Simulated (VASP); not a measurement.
Here is a VASP 6.6.1 calculation.

File INCAR:

```
PREC = Accurate
ENCUT = 600
EDIFF = 1E-8
ISMEAR = -1
SIGMA = 0.05
LREAL = False
LASPH = True
NELM = 100
ALGO = Normal
ISIF = 3
LWAVE = False
LCHARG = False
IBRION = 6
NFREE = 2
POTIM = 0.015
NSW = 1
```

The input KPOINTS:

```
Automatic mesh
0
Gamma
  7 7 7
```

File POSCAR:

```
PbO2
1.0
    0.0000000000      2.7019920000      2.7019920000
    2.7019920000      0.0000000000      2.7019920000
    2.7019920000      2.7019920000      0.0000000000
Pb O
1 2
Direct
    0.0000000000      0.0000000000      0.0000000000
    0.7500000000      0.7500000000      0.7500000000
    0.2500000000      0.2500000000      0.2500000000
```

Potentials or basis: VASP PAW LDA potentials, release 64 (Pb_d, O).

The run is started by

```console
$ cat potpaw_LDA.64/Pb_d/POTCAR potpaw_LDA.64/O/POTCAR > POTCAR
$ mpirun -np 1 vasp_std > vasp.out
```

Task: Predict the elastic constants C11, C12, C44.

Result: 273, 33, -1 GPa.

Task: Estimate the Voigt bulk modulus.

Result: 113 GPa.

Task: What does it give for the highest phonon frequency at Γ, LO-TO splitting left out?

Result: 399 cm⁻¹.

Elastic tensor in Voigt notation (GPa, in the Cartesian axes of the cell as first typed):
```
273  33  33   0   0   0
 33 273  33   0   0   0
 33  33 273   0   0   0
  0   0   0  -1   0   0
  0   0   0   0  -1   0
  0   0   0   0   0  -1
```

On the elastic constants: the cell is under a tension of 10.1 GPa (a pressure of −10.1 GPa), the mean of the first three numbers on the first "in kB" line of OUTCAR. With IBRION = 6, VASP's tables follow a convention in which the nine constants of the upper-left block (C11, C12, …, C33) lack the cell's pressure, while stability, moduli and sound speeds follow from the slopes of stress against strain, which include it. So 10.1 GPa was taken from those nine, and the others, such as C44, are unchanged. That makes C11 273 GPa in place of 283, and the Voigt bulk modulus 113 GPa in place of 123.

Caveat: the cell is under stress, which shifts elastic constants; the elastic tensor has a negative eigenvalue, so either the cell is unstable as it stands or the mesh is too thin.

Run time: the LDA elastic-constant run behind this (3 atoms in its input) took 8.3 min of wall time on one MPI rank of Intel Xeon Platinum 8488C (Sapphire Rapids). The host was shared with other jobs, which can slow a run.
